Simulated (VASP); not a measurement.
# InPd (Pm-3m) in VASP: single point with PBEsol

Aim: the single point of InPd with PBEsol.

Everything below comes from runs of VASP 6.6.1. Logs are shortened: lines on timing, memory, paths and dates and some standing lists are left out, and cuts for length are marked.

### Step 1. The cell of the first run

The structure is cubic, space group Pm-3m (No. 221). The conventional cell has a = 3.247 Å, b = 3.247 Å, c = 3.247 Å, α = 90.00°, β = 90.00°, γ = 90.00°. In (site symmetry m-3m) has 8 Pd at 2.81 Å and 6 In at 3.25 Å within 3.7 Å. Pd (site symmetry m-3m) has 8 In at 2.81 Å and 6 Pd at 3.25 Å within 3.7 Å.

### Step 2. Single point, PBEsol

Input file INCAR:

```
PREC     = Accurate       # precision mode
ENCUT    = 500            # plane-wave cutoff, eV
EDIFF    = 1E-6           # SCF threshold, eV
ISMEAR   = 0              # smearing method
SIGMA    = 0.1            # smearing width, eV
LREAL    = False          # projectors in reciprocal space
LASPH    = True           # aspherical terms in the spheres
NELM     = 120            # most SCF steps
ALGO     = Normal         # electronic algorithm
ISIF     = 2              # what is computed and relaxed
LWAVE    = False          # write WAVECAR
LCHARG   = False          # write CHGCAR
GGA      = PS             # functional
NBANDS   = 31             # bands
GGA_COMPAT= False
```

Input file KPOINTS:

```
regular mesh
0
Gamma
  10 8 8
```

Input file POSCAR:

```
InPd
1.0
    3.2466286221      0.0000000000      0.0000000000
    0.0000000000      4.5914262293      0.0000000000
    0.0000000000      0.0000000000      4.5914262293
In Pd
2 2
Direct
    0.0000000000      0.0000000000      0.0000000000
    0.0000000000      0.5000000000      0.5000000000
    0.5000000000      0.5000000000      1.0000000000
    0.5000000000      1.0000000000      0.5000000000
```

Potentials or basis: VASP PAW PBE potentials, release 64 (In_d, Pd).

Started as:

```sh
cat potpaw_PBE.64/In_d/POTCAR potpaw_PBE.64/Pd/POTCAR > POTCAR
mpirun -np 1 vasp_std > vasp.out
```

OUTCAR:

```text
PREC = Accurate
   ENCUT = 500
   EDIFF = 1E-6
   ISMEAR = 0
   LREAL = False
   LASPH = True
   NELM = 120
   ISIF = 2
   GGA = PS

 ion  position               nearest neighbor table
   1  0.000  0.000  0.000-   3 2.81   4 2.81   4 2.81   3 2.81   3 2.81   4 2.81   4 2.81   3 2.81
                             2 3.25   2 3.25   2 3.25   2 3.25
   2  0.000  0.500  0.500-   3 2.81   4 2.81   3 2.81   4 2.81   3 2.81   4 2.81   3 2.81   4 2.81
                             1 3.25   1 3.25   1 3.25   1 3.25
   3  0.500  0.500  0.000-   1 2.81   2 2.81   2 2.81   1 2.81   1 2.81   2 2.81   2 2.81   1 2.81
                             4 3.25   4 3.25   4 3.25   4 3.25
   4  0.500  0.000  0.500-   1 2.81   2 2.81   1 2.81   2 2.81   1 2.81   2 2.81   1 2.81   2 2.81
                             3 3.25   3 3.25   3 3.25   3 3.25

  LATTYP: Found a simple tetragonal cell.
 ALAT       =     4.5914262293
 C/A-ratio  =     0.7071067812

  Lattice vectors:

 A1 = (   0.0000000000,   4.5914262293,   0.0000000000)
 A2 = (   0.0000000000,   0.0000000000,   4.5914262293)
 A3 = (   3.2466286221,   0.0000000000,   0.0000000000)

Analysis of symmetry for initial positions (statically):
=====================================================================
 Subroutine PRICEL returns following result:

  LATTYP: Found a simple cubic cell.
 ALAT       =     3.2466286221

  Lattice vectors:

 A1 = (   3.2466286221,   0.0000000000,   0.0000000000)
 A2 = (   0.0000000000,   2.2957131146,  -2.2957131146)
 A3 = (   0.0000000000,   2.2957131146,   2.2957131146)

   2 primitive cells build up your supercell.

 Routine SETGRP: Setting up the symmetry group for a
 simple tetragonal supercell.

 Subroutine GETGRP returns: Found 16 space group operations
 (whereof 16 operations were pure point group operations)
 out of a pool of 16 trial point group operations.

The static configuration has the point symmetry D_4h.

Analysis of symmetry for dynamics (positions and initial velocities):
=====================================================================
 Subroutine PRICEL returns following result:

  LATTYP: Found a simple cubic cell.
 ALAT       =     3.2466286221

  Lattice vectors:

 A1 = (   3.2466286221,   0.0000000000,   0.0000000000)
 A2 = (   0.0000000000,   2.2957131146,  -2.2957131146)
 A3 = (   0.0000000000,   2.2957131146,   2.2957131146)

   2 primitive cells build up your supercell.

 Routine SETGRP: Setting up the symmetry group for a
 simple tetragonal supercell.

 Subroutine GETGRP returns: Found 16 space group operations
 (whereof 16 operations were pure point group operations)
 out of a pool of 16 trial point group operations.

The dynamic configuration has the point symmetry D_4h.

 Subroutine INISYM returns: Found 16 space group operations
 (whereof 16 operations are pure point group operations),
 and found     2 'primitive' translations

----------------------------------------------------------------------------------------

                                     Primitive cell

  volume of cell :      34.2214

  direct lattice vectors                    reciprocal lattice vectors
     3.246628622  0.000000000  0.000000000     0.308011823  0.000000000  0.000000000
     0.000000000  2.295713115 -2.295713115     0.000000000  0.217797249 -0.217797249
     0.000000000  2.295713115  2.295713115     0.000000000  0.217797249  0.217797249

  length of vectors
     3.246628622  3.246628622  3.246628622     0.308011823  0.308011823  0.308011823

  position of ions in fractional coordinates (direct lattice)
     0.000000000  0.000000000  0.000000000
     0.500000000  0.500000000  0.500000000

  ion indices of the primitive-cell ions
   primitive index   ion index
                 1           1
                 2           3

----------------------------------------------------------------------------------------

 KPOINTS: regular mesh

Automatic generation of k-mesh.
 Grid dimensions read from file:
 generate k-points for:   10    8    8

 Generating k-lattice:

  Cartesian coordinates                     Fractional coordinates (reciprocal lattice)
     0.030801182  0.000000000  0.000000000     0.100000000  0.000000000  0.000000000
     0.000000000  0.027224656  0.000000000     0.000000000  0.125000000  0.000000000
     0.000000000  0.000000000  0.027224656     0.000000000  0.000000000  0.125000000

  Length of vectors
     0.030801182  0.027224656  0.027224656

  Shift w.r.t. Gamma in fractional coordinates (k-lattice)
     0.000000000  0.000000000  0.000000000

 Subroutine IBZKPT returns following result:
 ===========================================

 Found     90 irreducible k-points:

 Following reciprocal coordinates:
            Coordinates               Weight
  0.000000  0.000000  0.000000      1.000000
  0.100000  0.000000  0.000000      2.000000
  0.200000  0.000000  0.000000      2.000000
  0.300000  0.000000  0.000000      2.000000
  0.400000  0.000000  0.000000      2.000000
  0.500000  0.000000  0.000000      1.000000
[... 16 lines left out ...]
  0.400000  0.375000  0.000000      8.000000
  0.500000  0.375000  0.000000      4.000000
 [... further k-points ...]
   k-points           NKPTS =     90   k-points in BZ     NKDIM =     90   number of bands    NBANDS=     31
   number of dos      NEDOS =    301   number of ions     NIONS =      4
   total plane-waves  NPLWV =  31104
   dimension x,y,z NGX =    24 NGY =   36 NGZ =   36
   dimension x,y,z NGXF=    48 NGYF=   72 NGZF=   72
   ions per type =               2   2
   NGX,Y,Z   is equivalent  to a cutoff of  12.29, 13.03, 13.03 a.u.
   NGXF,Y,Z  is equivalent  to a cutoff of  24.58, 26.07, 26.07 a.u.
 SYSTEM =  unknown system
   PREC   = accura    normal or accurate (medium, high low for compatibility)
   ISTART =      0    job   : 0-new  1-cont  2-samecut
   ICHARG =      2    charge: 1-file 2-atom 10-const
   ISPIN  =      1    spin polarized calculation?
   LNONCOLLINEAR =      F non collinear calculations
   LSORBIT =      F    spin-orbit coupling
   LASPH  =      T    aspherical Exc in radial PAW
   ENCUT  =  500.0 eV  36.75 Ry    6.06 a.u.   5.92  8.37  8.37*2*pi/ulx,y,z
   NELM   =    120;   NELMIN=  2; NELMDL= -5     # of ELM steps
   EDIFF  = 0.1E-05   stopping-criterion for ELM
   LREAL  =      F    real-space projection
[... 7 lines left out ...]
   TEBEG  =    0.0;   TEEND  =   0.0 temperature during run
   PSTRESS=    0.0 pullay stress
   NELECT =      46.0000    total number of electrons
   NUPDOWN=      -1.0000    fix difference up-down
   EMIN   =  10.00;   EMAX   =-10.00  energy-range for DOS
   EFERMI =   0.00;   METHOD = LEGACY
   ISMEAR =     0;   SIGMA  =   0.10  broadening in eV -4-tet -1-fermi 0-gaus
   EFERMI_NEDOS =   21; number of points for ismear=-14 and -15
   IALGO  =     38    algorithm
   IMIX   =      4    mixing-type and parameters
     AMIX     =   0.40;   BMIX     =  1.00
     AMIX_MAG =   1.60;   BMIX_MAG =  1.00
  volume/ion in A,a.u.               =      17.11       115.47
  Fermi-wavevector in a.u.,A,eV,Ry     =   1.434008  2.709882 27.978724  2.056378
  Thomas-Fermi vector in A             =   2.553463
   LORBIT       =      0    0 simple, 1 ext, 2 COOP (PROOUT), +10 PAW based schemes
   GGA     = PS    functional components
   LHFCALC =     F    Hartree Fock is set to
   AEXX    =    0.0000 exact exchange contribution
   IVDW    =     0    specifies the selected vdW correction
   LEPSILON=     F    determine dielectric tensor
   LRPA    =     F    only Hartree local field effects (RPA)
 non-spin polarized calculation
 Gauss-broadening in eV      SIGMA  =   0.10
  energy-cutoff  :      500.00
  volume of cell :       68.44
 maximum number of plane-waves:      1767
 NGX is ok and might be reduce to    24

 number of electron      45.9999983 magnetization

 Free energy of the ion-electron system (eV)
  ---------------------------------------------------
  ext. energy  EPLUGINS =         0.00000000
  ---------------------------------------------------
  free energy    TOTEN  =       -20.01066382 eV

  energy without entropy =      -20.00634719  energy(sigma->0) =      -20.00850551

 E-fermi :  10.6982     XC(G=0): -12.5361

 val. band max:       10.6862993269   @ k =   0.3000   0.5000   0.2500
 cond. band min:      10.7122703556   @ k =   0.3000   0.1250   0.1250
 fundamental gap:      0.0259710287
 Fermi energy:        10.6981694979

 k-point     1 :       0.0000    0.0000    0.0000
  band No.  band energies     occupation
      1      -4.2499      2.00000
      2      -4.2499      2.00000
      3      -4.1988      2.00000
      4      -4.0469      2.00000
      5      -3.9609      2.00000
      6      -3.9609      2.00000
[... 23 lines left out ...]
     30      20.3536      0.00000
     31      21.4318      0.00000

 k-point     2 :       0.1000    0.0000    0.0000
  band No.  band energies     occupation
      1      -4.2436      2.00000
      2      -4.2136      2.00000
      3      -4.1894      2.00000
      4      -4.0029      2.00000
      5      -3.9747      2.00000
      6      -3.9747      2.00000
[... 23 lines left out ...]
     30      20.7098      0.00000
     31      21.3835      0.00000

 k-point     3 :       0.2000    0.0000    0.0000
  band No.  band energies     occupation
      1      -4.2272      2.00000
      2      -4.1651      2.00000
      3      -4.1191      2.00000
      4      -4.0104      2.00000
      5      -4.0104      2.00000
      6      -3.8867      2.00000
[... 23 lines left out ...]
     30      20.0290      0.00000
     31      20.0290      0.00000

 k-point     4 :       0.3000    0.0000    0.0000
  band No.  band energies     occupation
      1      -4.2069      2.00000
      2      -4.1354      2.00000
      3      -4.0542      2.00000
      4      -4.0542      2.00000
      5      -4.0030      2.00000
      6      -3.8820      2.00000
[... 23 lines left out ...]
     30      18.3308      0.00000
     31      18.3308      0.00000

 k-point     5 :       0.4000    0.0000    0.0000
  band No.  band energies     occupation
      1      -4.1903      2.00000
      2      -4.1117      2.00000
      3      -4.0891      2.00000
      4      -4.0891      2.00000
      5      -3.9102      2.00000
      6      -3.9102      2.00000
[... 23 lines left out ...]
     30      17.3967      0.00000
     31      19.0333      0.00000
[... 542 lines left out ...]
     30      20.8432      0.00000
     31      21.1203      0.00000

 k-point    22 :       0.3000    0.3750    0.0000
  band No.  band energies     occupation
      1      -4.0455      2.00000
      2      -4.0331      2.00000
      3      -4.0068      2.00000
      4      -4.0045      2.00000
      5      -3.9649      2.00000
      6      -3.9375      2.00000
[... 23 lines left out ...]
     30      19.2057      0.00000
     31      19.3812      0.00000

 k-point    23 :       0.4000    0.3750    0.0000
  band No.  band energies     occupation
      1      -4.0830      2.00000
      2      -4.0387      2.00000
      3      -4.0227      2.00000
      4      -4.0155      2.00000
      5      -4.0135      2.00000
      6      -3.9696      2.00000
[... 23 lines left out ...]
     30      17.6717      0.00000
     31      18.7031      0.00000

 k-point    24 :       0.5000    0.3750    0.0000
  band No.  band energies     occupation
      1      -4.1010      2.00000
      2      -4.0516      2.00000
      3      -4.0346      2.00000
      4      -4.0182      2.00000
      5      -4.0123      2.00000
      6      -3.9823      2.00000
[... 23 lines left out ...]
     30      16.9582      0.00000
     31      17.6772      0.00000

 [... further k-points ...]

------------------------ aborting loop because EDIFF is reached ----------------------------------------

  FORCE on cell =-STRESS in cart. coord.  units (eV):
  Direction    XX          YY          ZZ          XY          YZ          ZX
  --------------------------------------------------------------------------------------
  -------------------------------------------------------------------------------------
  Total       -0.0409214      0.1079877      0.1079877     -0.0000000      0.0000000      0.0000000
  in kB       -0.9579296      2.5278834      2.5278834     -0.0000000      0.0000000      0.0000000
  external PRESSURE =       1.3659458 kB  Pullay stress =       0.0000000 kB

 VOLUME and BASIS-vectors are now :
 -----------------------------------------------------------------------------
  energy-cutoff  :      500.00
  volume of cell :       68.44
      direct lattice vectors                 reciprocal lattice vectors
     3.246628622  0.000000000  0.000000000     0.308011823  0.000000000  0.000000000
     0.000000000  4.591426229  0.000000000     0.000000000  0.217797249  0.000000000
     0.000000000  0.000000000  4.591426229     0.000000000  0.000000000  0.217797249

 POSITION                                       TOTAL-FORCE (eV/Angst)
 -----------------------------------------------------------------------------------
      0.00000      0.00000      0.00000         0.000000      0.000000     -0.000000
      0.00000      2.29571      2.29571         0.000000      0.000000     -0.000000
      1.62331      2.29571      0.00000        -0.000000     -0.000000      0.000000
      1.62331      0.00000      2.29571        -0.000000     -0.000000      0.000000
 -----------------------------------------------------------------------------------
    total drift:                                0.000000     -0.000000     -0.000000

  FREE ENERGIE OF THE ION-ELECTRON SYSTEM (eV)
  ---------------------------------------------------
  free  energy   TOTEN  =       -20.0106638210 eV

  energy  without entropy=      -20.0063471911  energy(sigma->0) =      -20.00850551
```

Run time: 3.3 min. Hardware: 1 thread of Intel Xeon 8481C, shared host; peak memory 0.29 GiB.

What came out:

| Property | Result |
| --- | --- |
| Free energy | -20.0107 eV |
| Pressure | 0.1 GPa |
| Band gap on the k mesh | zero (bands 23 and 24 overlap by 3.97 eV) |

Caveat: the PAW data sets were made with another functional, which shifts forces and pressure a little; spin-orbit coupling is left out, which moves the levels of the heavy elements.

The gap in the log of VASP goes by the Fermi energy; the results here count the filled bands.